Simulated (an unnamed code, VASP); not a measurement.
## Y3Ge in VASP and in the unnamed code

```
CELL_PARAMETERS angstrom
-2.26539 2.26539 5.19702
2.26539 -2.26539 5.19702
2.26539 2.26539 -5.19702
ATOMIC_POSITIONS crystal
Y 0.50000 0.50000 0.00000
Y 0.25000 0.75000 0.50000
Y 0.75000 0.25000 0.50000
Ge 0.00000 0.00000 0.00000
```

Alike in both runs: functional RPBE; k mesh 5 × 5 × 5; occupations fermi-dirac, width 0.05 eV; no spin polarisation.

|  | VASP | unnamed code |
| --- | --- | --- |
| version | VASP 6.6.1 | unnamed code |
| potentials or method | VASP PAW PBE potentials, release 64 (Y_sv, Ge_d) | unnamed-code PAW |
| plane-wave cutoff (eV) | 520 | 420 |
| valence electrons in the cell | 47 | 47 |
| task | single point | band structure |

The unnamed code gave:

| Property | Result |
| --- | --- |
| gap on the k mesh at the Fermi level (eV) | none |
| pressure (GPa) | 1.6 |
| traceless stress, the component that is largest in VASP (GPa) | -0.17 |

What did VASP give for the same quantities?

gap on the k mesh at the Fermi level (eV): none; pressure (GPa): 1.5; traceless stress, the component that is largest in VASP (GPa): -0.18.

VASP's potentials were made for PBE, not for RPBE. A gap of «none» marks a metal or a gap that the smearing closes.

Time and hardware:

|  | VASP | unnamed code |
| --- | --- | --- |
| wall time | not given | 7.2 s |
| run on | 1 core | 2 threads |
| processor | virtual AMD Turin | Arm Neoverse V1 |
| launch command | `mpirun -np 1 vasp_std > vasp.out` | `dft run input.yaml --threads 2 --pin off --max-ram 5632MiB --backend cpu --events-out ev --progress --plain --runs-dir out` |

Each time is that of a single run on a host shared with other jobs, which can slow it. A time includes anything else that the run computed. The unnamed code was a development build.
